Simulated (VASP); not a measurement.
# CaGe2N3 (C2/m) in VASP: single point with PBE

Aim: the single point of CaGe2N3 with PBE.

All numbers are computed with VASP 6.6.1; they aren't measurements. Logs are shortened: lines on timing, memory, paths and dates and some standing lists are left out, and cuts for length are marked.

### Step 1. The cell of the first run

The structure is monoclinic, space group C2/m (No. 12). Conventional cell: a = 5.968 Å, b = 8.808 Å, c = 3.559 Å, α = 90.00°, β = 91.54°, γ = 90.00°. Within 3.6 Å of Ca (site symmetry 2/m) lie 8 N at 2.66 to 3.52 Å and 6 Ge at 3.17 to 3.23 Å and 2 Ca at 3.56 Å. Within 2.5 Å of Ge (site symmetry 2) lie 4 N at 1.78 to 2.16 Å and 1 Ge at 2.46 Å. N (site symmetry 2/m) has 4 Ge at 2.16 Å within 2.9 Å. Within 2.4 Å of N (site symmetry -1) lie 2 Ge at 1.78 Å.

The cell was generated, and may not be a known phase.

### Step 2. Single point, PBE

INCAR

```
SYSTEM = CaGe2N3
PREC = Accurate
ENCUT = 520
EDIFF = 1E-6
ISMEAR = 0
SIGMA = 0.1
LREAL = .FALSE.
LASPH = .TRUE.
NELM = 100
ALGO = Normal
ISIF = 2
LWAVE = .FALSE.
LCHARG = .FALSE.
GGA = PE
NBANDS = 36
```

KPOINTS

```
Automatic mesh
0
G
  8 8 10
  0 0 0
```

POSCAR

```
CaGe2N3
1.0
    2.9813348641     -4.4042123485      0.1233175122
    2.9813348641      4.4042123485      0.1233175122
   -0.2428576742      0.0000000000      3.5503536373
Ca Ge N
1 2 3
Direct
    0.0000000000      0.0000000000      0.0000000000
    0.3601657985      0.6398342015      0.0000000000
    0.6398342015      0.3601657985      0.0000000000
    0.5000000000      0.5000000000      0.5000000000
    0.0000000000      0.5000000000      0.0000000000
    0.5000000000      0.0000000000      0.0000000000
```

Potentials or basis: VASP PAW PBE potentials, release 64 (Ca_sv, Ge_d, N).

Launch:

```
$ cat potpaw_PBE.64/Ca_sv/POTCAR potpaw_PBE.64/Ge_d/POTCAR potpaw_PBE.64/N/POTCAR > POTCAR
$ mpirun -np 1 vasp_std > vasp.out
```

OUTCAR:

```text
SYSTEM = CaGe2N3
   PREC = Accurate
   ENCUT = 520
   EDIFF = 1E-6
   ISMEAR = 0
   LREAL = .FALSE.
   LASPH = .TRUE.
   NELM = 100
   ISIF = 2
   GGA = PE

 ion  position               nearest neighbor table
   1  0.000  0.000  0.000-
   2  0.360  0.640  0.000-   5 1.78   6 1.78   4 2.16   4 2.16   3 2.46
   3  0.640  0.360  0.000-   5 1.78   6 1.78   4 2.16   4 2.16   2 2.46
   4  0.500  0.500  0.500-   2 2.16   3 2.16   2 2.16   3 2.16
   5  0.000  0.500  0.000-   2 1.78   3 1.78
   6  0.500  0.000  0.000-   2 1.78   3 1.78

  LATTYP: Found a base centered monoclinic cell.
 ALAT       =     5.9677683537
 B/A-ratio  =     1.4759997666
 C/A-ratio  =     0.5963117076
 COS(beta)  =    -0.0269545211

  Lattice vectors:

 A1 = (   2.9813348641,  -4.4042123485,   0.1233175122)
 A2 = (   2.9813348641,   4.4042123485,   0.1233175122)
 A3 = (  -0.2428576742,   0.0000000000,   3.5503536373)

Analysis of symmetry for initial positions (statically):
=====================================================================
 Subroutine PRICEL returns:
 Original cell was already a primitive cell.

 Routine SETGRP: Setting up the symmetry group for a
 base centered monoclinic supercell.

 Subroutine GETGRP returns: Found  4 space group operations
 (whereof  4 operations were pure point group operations)
 out of a pool of  4 trial point group operations.

The static configuration has the point symmetry C_2h.

Analysis of symmetry for dynamics (positions and initial velocities):
=====================================================================
 Subroutine PRICEL returns:
 Original cell was already a primitive cell.

 Routine SETGRP: Setting up the symmetry group for a
 base centered monoclinic supercell.

 Subroutine GETGRP returns: Found  4 space group operations
 (whereof  4 operations were pure point group operations)
 out of a pool of  4 trial point group operations.

The dynamic configuration has the point symmetry C_2h.

 Subroutine INISYM returns: Found  4 space group operations
 (whereof  4 operations are pure point group operations),
 and found     1 'primitive' translations

----------------------------------------------------------------------------------------

                                     Primitive cell

  volume of cell :      93.4992

  direct lattice vectors                    reciprocal lattice vectors
     2.981334864 -4.404212348  0.123317512     0.167236931 -0.113527678  0.011439641
     2.981334864  4.404212348  0.123317512     0.167236931  0.113527678  0.011439641
    -0.242857674  0.000000000  3.550353637    -0.011617571  0.000000000  0.280867397

  length of vectors
     5.319835636  5.319835636  3.558650137     0.202453921  0.202453921  0.281107564

  position of ions in fractional coordinates (direct lattice)
     0.000000000  0.000000000  0.000000000
     0.360165798  0.639834202  0.000000000
     0.639834202  0.360165798  0.000000000
     0.500000000  0.500000000  0.500000000
     1.000000000  0.500000000  0.000000000
     0.500000000  1.000000000  0.000000000

  ion indices of the primitive-cell ions
   primitive index   ion index
                 1           1
                 2           2
                 3           3
                 4           4
                 5           5
                 6           6

----------------------------------------------------------------------------------------

 KPOINTS: Automatic mesh

Automatic generation of k-mesh.
 Grid dimensions read from file:
 generate k-points for:    8    8   10

 Generating k-lattice:

  Cartesian coordinates                     Fractional coordinates (reciprocal lattice)
     0.020904616 -0.014190960  0.001429955     0.125000000 -0.000000000  0.000000000
     0.020904616  0.014190960  0.001429955    -0.000000000  0.125000000  0.000000000
    -0.001161757  0.000000000  0.028086740    -0.000000000 -0.000000000  0.100000000

  Length of vectors
     0.025306740  0.025306740  0.028110756

  Shift w.r.t. Gamma in fractional coordinates (k-lattice)
     0.000000000  0.000000000  0.000000000

 Subroutine IBZKPT returns following result:
 ===========================================

 Found    186 irreducible k-points:

 Following reciprocal coordinates:
            Coordinates               Weight
  0.000000  0.000000  0.000000      1.000000
  0.125000 -0.000000  0.000000      4.000000
  0.250000 -0.000000  0.000000      4.000000
  0.375000  0.000000  0.000000      4.000000
  0.500000 -0.000000  0.000000      2.000000
  0.125000  0.125000  0.000000      2.000000
[... 16 lines left out ...]
  0.125000 -0.000000  0.100000      4.000000
  0.250000 -0.000000  0.100000      4.000000
 [... further k-points ...]
   k-points           NKPTS =    186   k-points in BZ     NKDIM =    186   number of bands    NBANDS=     36
   number of dos      NEDOS =    301   number of ions     NIONS =      6
   total plane-waves  NPLWV =  44800
   dimension x,y,z NGX =    40 NGY =   40 NGZ =   28
   dimension x,y,z NGXF=    80 NGYF=   80 NGZF=   56
   ions per type =               1   2   3
   NGX,Y,Z   is equivalent  to a cutoff of  12.50, 12.50, 13.08 a.u.
   NGXF,Y,Z  is equivalent  to a cutoff of  25.00, 25.00, 26.16 a.u.
 SYSTEM =  CaGe2N3
   PREC   = accura    normal or accurate (medium, high low for compatibility)
   ISTART =      0    job   : 0-new  1-cont  2-samecut
   ICHARG =      2    charge: 1-file 2-atom 10-const
   ISPIN  =      1    spin polarized calculation?
   LNONCOLLINEAR =      F non collinear calculations
   LSORBIT =      F    spin-orbit coupling
   LASPH  =      T    aspherical Exc in radial PAW
   ENCUT  =  520.0 eV  38.22 Ry    6.18 a.u.   9.89  9.89  6.62*2*pi/ulx,y,z
   NELM   =    100;   NELMIN=  2; NELMDL= -5     # of ELM steps
   EDIFF  = 0.1E-05   stopping-criterion for ELM
   LREAL  =      F    real-space projection
   EDIFFG = 0.1E-04   stopping-criterion for IOM
   NSW    =      0    number of steps for IOM
   IBRION =     -1    ionic relax: 0-MD 1-quasi-New 2-CG
   NFREE  =      0    steps in history (QN), initial steepest desc. (CG)
   ISIF   =      2    stress and relaxation
   ISYM   =      2    0-nonsym 1-usesym 2-fastsym
   POTIM  = 0.5000    time-step for ionic-motion
   TEBEG  =    0.0;   TEEND  =   0.0 temperature during run
   PSTRESS=    0.0 pullay stress
   NELECT =      53.0000    total number of electrons
   NUPDOWN=      -1.0000    fix difference up-down
   EMIN   =  10.00;   EMAX   =-10.00  energy-range for DOS
   EFERMI =   0.00;   METHOD = LEGACY
   ISMEAR =     0;   SIGMA  =   0.10  broadening in eV -4-tet -1-fermi 0-gaus
   EFERMI_NEDOS =   21; number of points for ismear=-14 and -15
   IALGO  =     38    algorithm
   IMIX   =      4    mixing-type and parameters
     AMIX     =   0.40;   BMIX     =  1.00
     AMIX_MAG =   1.60;   BMIX_MAG =  1.00
  volume/ion in A,a.u.               =      15.58       105.16
  Fermi-wavevector in a.u.,A,eV,Ry     =   1.354870  2.560333 24.975836  1.835672
  Thomas-Fermi vector in A             =   2.482005
   LORBIT       =      0    0 simple, 1 ext, 2 COOP (PROOUT), +10 PAW based schemes
   GGA     = PE    functional components
   LHFCALC =     F    Hartree Fock is set to
   AEXX    =    0.0000 exact exchange contribution
   IVDW    =     0    specifies the selected vdW correction
   LEPSILON=     F    determine dielectric tensor
   LRPA    =     F    only Hartree local field effects (RPA)
 non-spin polarized calculation
 Gauss-broadening in eV      SIGMA  =   0.10
  energy-cutoff  :      520.00
  volume of cell :       93.50
 maximum number of plane-waves:      2543
   NGX = 19   NGY = 19   NGZ = 13

 number of electron      52.9999998 magnetization

 Free energy of the ion-electron system (eV)
  ---------------------------------------------------
  ext. energy  EPLUGINS =         0.00000000
  ---------------------------------------------------
  free energy    TOTEN  =       -34.29145094 eV

  energy without entropy =      -34.28672490  energy(sigma->0) =      -34.28908792

 E-fermi :   5.0893     XC(G=0): -10.0139

 val. band max:        5.0661845093   @ k =   0.3750   0.1250   0.2000
 cond. band min:       5.0957217453   @ k =  -0.2500   0.2500   0.0000
 fundamental gap:      0.0295372360
 Fermi energy:         5.0893112726

 k-point     1 :       0.0000    0.0000    0.0000
  band No.  band energies     occupation
      1     -37.1481      2.00000
      2     -20.4951      2.00000
      3     -20.4548      2.00000
      4     -20.4248      2.00000
      5     -20.4212      2.00000
      6     -20.4123      2.00000
[... 28 lines left out ...]
     35       9.3709      0.00000
     36      11.6238      0.00000

 k-point     2 :       0.1250   -0.0000    0.0000
  band No.  band energies     occupation
      1     -37.1480      2.00000
      2     -20.4954      2.00000
      3     -20.4616      2.00000
      4     -20.4240      2.00000
      5     -20.4210      2.00000
      6     -20.4148      2.00000
[... 28 lines left out ...]
     35       9.2772      0.00000
     36      11.0327      0.00000

 k-point     3 :       0.2500   -0.0000    0.0000
  band No.  band energies     occupation
      1     -37.1480      2.00000
      2     -20.4956      2.00000
      3     -20.4733      2.00000
      4     -20.4240      2.00000
      5     -20.4203      2.00000
      6     -20.4173      2.00000
[... 28 lines left out ...]
     35       9.2825      0.00000
     36      10.5237      0.00000

 k-point     4 :       0.3750    0.0000    0.0000
  band No.  band energies     occupation
      1     -37.1479      2.00000
      2     -20.4945      2.00000
      3     -20.4834      2.00000
      4     -20.4248      2.00000
      5     -20.4200      2.00000
      6     -20.4189      2.00000
[... 28 lines left out ...]
     35       9.7607      0.00000
     36      10.3826      0.00000

 k-point     5 :       0.5000   -0.0000    0.0000
  band No.  band energies     occupation
      1     -37.1479      2.00000
      2     -20.4907      2.00000
      3     -20.4904      2.00000
      4     -20.4254      2.00000
      5     -20.4202      2.00000
      6     -20.4190      2.00000
[... 655 lines left out ...]
 k-point    22 :       0.0000    0.0000    0.1000
  band No.  band energies     occupation
      1     -37.1466      2.00000
      2     -20.4934      2.00000
      3     -20.4547      2.00000
      4     -20.4247      2.00000
      5     -20.4240      2.00000
      6     -20.4112      2.00000
[... 28 lines left out ...]
     35       9.4668      0.00000
     36      11.4768      0.00000

 k-point    23 :       0.1250   -0.0000    0.1000
  band No.  band energies     occupation
      1     -37.1466      2.00000
      2     -20.4938      2.00000
      3     -20.4614      2.00000
      4     -20.4243      2.00000
      5     -20.4227      2.00000
      6     -20.4136      2.00000
[... 28 lines left out ...]
     35       9.3890      0.00000
     36      11.0750      0.00000

 k-point    24 :       0.2500   -0.0000    0.1000
  band No.  band energies     occupation
      1     -37.1465      2.00000
      2     -20.4942      2.00000
      3     -20.4730      2.00000
      4     -20.4247      2.00000
      5     -20.4214      2.00000
      6     -20.4160      2.00000
[... 28 lines left out ...]
     35       9.5596      0.00000
     36      10.6365      0.00000

 [... further k-points ...]

------------------------ aborting loop because EDIFF is reached ----------------------------------------

  FORCE on cell =-STRESS in cart. coord.  units (eV):
  Direction    XX          YY          ZZ          XY          YZ          ZX
  --------------------------------------------------------------------------------------
  -------------------------------------------------------------------------------------
  Total       -0.3338630     -0.0847541      0.0433416      0.0000000      0.0000000      0.0013004
  in kB       -5.7209901     -1.4523251      0.7426905      0.0000000      0.0000000      0.0222838
  external PRESSURE =      -2.1435416 kB  Pullay stress =       0.0000000 kB

 VOLUME and BASIS-vectors are now :
 -----------------------------------------------------------------------------
  energy-cutoff  :      520.00
  volume of cell :       93.50
      direct lattice vectors                 reciprocal lattice vectors
     2.981334864 -4.404212348  0.123317512     0.167236931 -0.113527678  0.011439641
     2.981334864  4.404212348  0.123317512     0.167236931  0.113527678  0.011439641
    -0.242857674  0.000000000  3.550353637    -0.011617571  0.000000000  0.280867397

 POSITION                                       TOTAL-FORCE (eV/Angst)
 -----------------------------------------------------------------------------------
      0.00000      0.00000      0.00000        -0.000000      0.000000     -0.000000
      2.98133      1.23172      0.12332         0.000000      0.095633     -0.000000
      2.98133     -1.23172      0.12332         0.000000     -0.095633      0.000000
      2.85991      0.00000      1.89849        -0.000000      0.000000     -0.000000
      1.49067      2.20211      0.06166        -0.000000     -0.000000     -0.000000
      1.49067     -2.20211      0.06166        -0.000000     -0.000000     -0.000000
 -----------------------------------------------------------------------------------
    total drift:                               -0.000000      0.000000      0.000000

  FREE ENERGIE OF THE ION-ELECTRON SYSTEM (eV)
  ---------------------------------------------------
  free  energy   TOTEN  =       -34.2914509360 eV

  energy  without entropy=      -34.2867248969  energy(sigma->0) =      -34.28908792
```

It took 13 min on 1 thread of Intel Xeon Platinum 8259CL at 2.50GHz (Skylake/Cascade Lake), shared host; peak memory 0.62 GiB.

Results:

```
Free energy            : -34.2915 eV
Pressure               : -0.2 GPa
Largest force          : 0.096 eV/Å
Band gap on the k mesh : zero (an odd number of electrons rules out a gap without spin polarisation)
```

Forces on the atoms (eV/Å):
```
Ca   0.000  0.000  0.000
Ge   0.000  0.096  0.000
Ge   0.000 -0.096  0.000
N    0.000  0.000  0.000
N    0.000  0.000  0.000
N    0.000  0.000  0.000
```

Stress tensor (GPa, compression positive):
```
-0.57  0.00  0.00
 0.00 -0.15  0.00
 0.00  0.00  0.07
```

Levels at points of the mesh, in eV from the Fermi level:
```
           k point  band 23  band 24  band 25  band 26  band 27  band 28  band 29  band 30
(0.00, 0.00, 0.00)    -2.47    -2.15    -1.76    -1.35    -1.32    -0.33     1.48     3.14
(0.50, 0.00, 0.00)    -3.91    -2.25    -1.98    -1.96    -1.66     0.38     2.62     3.39
(0.50, 0.50, 0.00)    -3.13    -2.95    -2.52    -1.48    -1.06     0.23     2.77     3.12
(0.00, 0.00, 0.50)    -3.63    -2.62    -2.53    -1.90     1.35     2.03     2.52     2.75
(0.50, 0.00, 0.50)    -3.70    -2.93    -2.75    -1.40     0.12     1.58     2.48     2.76
(0.50, 0.50, 0.50)    -3.18    -2.39    -1.81    -1.22    -1.08     1.69     1.97     2.71
```

Caveat: an odd number of electrons without spin polarisation forces a metal; a magnetic or distorted state may lie lower.

The gap in the log of VASP goes by the Fermi energy; the results here count the filled bands.